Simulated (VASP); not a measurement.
Here is a VASP 6.6.1 calculation.

INCAR

```
SYSTEM = CNO
PREC     = Accurate       ! precision mode
ENCUT    = 520            ! plane-wave cutoff, eV
EDIFF    = 1E-6           ! SCF threshold, eV
ISMEAR   = -1             ! smearing method
SIGMA    = 0.05           ! smearing width, eV
LREAL    = Auto         
LASPH    = .TRUE.         ! aspherical terms in the spheres
NELM     = 60             ! most SCF steps
ALGO     = Normal         ! electronic algorithm
ISIF     = 2              ! what is computed and relaxed
LWAVE    = .FALSE.        ! write WAVECAR
LCHARG   = .TRUE.         ! write CHGCAR
GGA      = PE             ! functional
IVDW     = 12             ! dispersion correction
LELF     = .TRUE.         ! ELF
LVHAR    = .TRUE.       
NBANDS   = 78             ! bands
```

File KPOINTS:

```
Automatic mesh
0
Gamma
  4 4 2
  0.5 0.5 0.5
```

The input POSCAR:

```
CNO
1.0
    0.0000000000     -4.0699426948     -3.7421829690
    0.0000000000      4.0699426948     -3.7421829690
   11.5004647361      0.0000000000      0.0000000000
C N O
8 8 8
Direct
    0.6678840486      0.4266543622      0.8794876757
    0.1950543878      0.9653394348      0.8982734383
    0.8035164188      0.5974810854      0.3898949393
    0.2882174341      0.0382286563      0.3916122612
    0.3342965766      0.5537802565      0.0964329725
    0.7874114576      0.0379126983      0.1000156973
    0.1851454932      0.4032950021      0.6064219282
    0.7059061746      0.9374664374      0.6195207032
    0.0663644493      0.8887529326      0.9770305164
    0.5350741092      0.3766667191      0.9635271491
    0.8251691228      0.6954999752      0.4850563980
    0.2987177347      0.1663885988      0.4827703165
    0.9494867012      0.0835320025      0.0330104921
    0.4573571692      0.5902118653      0.0047649379
    0.1143981035      0.2971394971      0.5173671792
    0.6690076549      0.8165947452      0.5307379432
    0.7851942112      0.4663899681      0.7982000041
    0.3097480051      0.0156954620      0.8160583259
    0.8021739247      0.5151349938      0.2995176351
    0.2617829564      0.9447358155      0.3003056902
    0.2086001243      0.5153329443      0.1778519431
    0.6828773808      1.0278227782      0.1897558968
    0.2726544567      0.5153222469      0.6844891211
    0.7247765224      0.0560540848      0.7000508401
```

Potentials or basis: VASP PAW PBE potentials, release 64 (C, N, O).

Run with:

```console
$ cat potpaw_PBE.64/C/POTCAR potpaw_PBE.64/N/POTCAR potpaw_PBE.64/O/POTCAR > POTCAR
$ mpirun -np 1 vasp_std > vasp.out
```

Question: Estimate the dispersion energy per atom.

Answer: -0.078 eV.

Question: What does it give for the band gap on the k mesh?

Answer: 2.63 eV (least direct gap 2.65 eV).

Question: Estimate the largest force.

Answer: 6.518 eV/Å.

Forces in eV/Å, atoms in the order of the input:
```
C    0.589 -0.106  0.763
C   -1.784 -0.453 -0.772
C    3.215  1.330 -1.126
C    1.952  2.831 -0.697
C   -0.460 -0.046  0.093
C    3.840  0.541  1.220
C    1.352  0.615 -1.353
C   -3.497 -1.503  1.958
N    2.634  1.987  1.133
N   -0.670 -1.271  0.170
N   -2.831 -5.605 -0.419
N   -3.301 -4.017  0.834
N   -3.278 -2.261 -1.386
N    2.911  2.240  0.438
N   -0.125  1.125  0.885
N    3.274  5.629  0.271
O   -1.806 -0.723 -1.475
O   -1.136 -0.459 -0.570
O   -4.190 -1.656  1.572
O    0.045 -0.848  0.079
O   -0.332 -0.086 -0.584
O   -0.468  0.653  0.641
O    0.295  0.454  0.259
O    3.770  1.626 -1.936
```

Caveat: the standard files for N, O and F lose accuracy on very short bonds; the atoms stand as in a frame of molecular dynamics; a shifted mesh leaves out Γ, where band edges can lie; forces of over 1 eV/Å act on the atoms, so gaps and moduli don't describe the material at rest. A k mesh can miss the band edges.

Run time: the PBE+D3(BJ) single point behind this (24 atoms in its input) needed 30 min (wall time) on one MPI rank of Intel Xeon 8259CL. The host was shared, so the time is rough.
